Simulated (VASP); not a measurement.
A run of VASP 6.6.1 is set up as follows.

Contents of INCAR:

```
SYSTEM = Nb32H
PREC     = Accurate       ! precision mode
ENCUT    = 520            ! plane-wave cutoff, eV
EDIFF    = 1E-6           ! SCF threshold, eV
ISMEAR   = 0              ! smearing method
SIGMA    = 0.1            ! smearing width, eV
LREAL    = Auto         
LASPH    = .True.         ! aspherical terms in the spheres
NELM     = 100            ! most SCF steps
ALGO     = Normal         ! electronic algorithm
ISIF     = 2              ! what is computed and relaxed
LWAVE    = .False.        ! write WAVECAR
LCHARG   = .False.        ! write CHGCAR
GGA      = PE             ! functional
NBANDS   = 230            ! bands
LUSENCCL = .False.
```

Contents of KPOINTS:

```
regular mesh
0
Gamma
  3 3 3
  0 0 0
```

The input POSCAR:

```
Nb32H
1.0
    6.6222320028      6.6222320028      0.0000000000
    6.6222320028      0.0000000000     -6.6222320028
    0.0000000000      6.6222320028     -6.6222320028
Nb H
32 1
Direct
    0.0000533053      0.5002129189      0.4997694129
    0.1259508878      0.6239261926      0.6237178036
    0.2515763566      0.7481077374      0.7480369153
    0.3880829000      0.8638946805      0.8677001950
   -0.0012729847      0.5014543433      0.0020459869
    0.1248770807      0.6258148307      0.1240418638
    0.2494317625      0.7503604522      0.2496217286
    0.3747005540      0.8747718288      0.3748468793
   -0.0015293937      0.0022413893      0.5018588897
    0.1251049495      0.1243112594      0.6251555364
    0.2489639444      0.2482394152      0.7517423125
    0.3742469305      0.3750682548      0.8743638093
   -0.0067676578     -0.0005564589      0.0005372811
    0.1196966521      0.1322795697      0.1360840272
    0.2490792378      0.2526665480      0.2525173536
    0.3736135338      0.3762630936      0.3760542516
    0.4981394488      0.5001152177      0.4998656040
    0.6274466824      0.6225000118      0.6216059024
    0.7542839028      0.7474617316      0.7473120842
    0.8734609415      0.8747390604      0.8743301348
    0.5025903651      0.4981223851     -0.0022620772
    0.6243391198      0.6251343200      0.1252087664
    0.7491135916      0.7514643096      0.2485177202
    0.8747518960      0.8759407701      0.3741658400
    0.5022466743     -0.0020660708      0.4985272335
    0.6236982483      0.1256175410      0.6249135485
    0.7489397076      0.2494339521      0.7505480777
    0.8745903945      0.3748247568      0.8756699399
    0.5008322720     -0.0001297901      0.0001115183
    0.6225486359      0.1256507624      0.1252422899
    0.7477386775      0.2519451145      0.2518739904
    0.8715741154      0.3783752969      0.3774814895
    0.1966457834      0.0221778699      0.9778008377
```

Potentials or basis: VASP PAW PBE potentials, release 64 (Nb_sv, H).

The run is started by

```console
$ cat potpaw_PBE.64/Nb_sv/POTCAR potpaw_PBE.64/H/POTCAR > POTCAR
$ mpirun -np 1 vasp_std > vasp.out
```

Task: Estimate the band gap on the k mesh.

Result: Zero (an odd number of electrons rules out a gap without spin polarisation).

Task: Estimate the largest force.

Result: 0.357 eV/Å.

Task: What does it give for the pressure?

Result: 0.0 GPa.

Stress tensor (GPa, compression positive):
```
-0.30  0.19  0.00
 0.19 -0.18  0.00
 0.00  0.00  0.41
```

The PBE single point behind this (33 atoms in its input) took 2.1 min of wall time on one NVIDIA H100 GPU, with one MPI rank of Intel Xeon 8481C. The host was shared with other jobs.
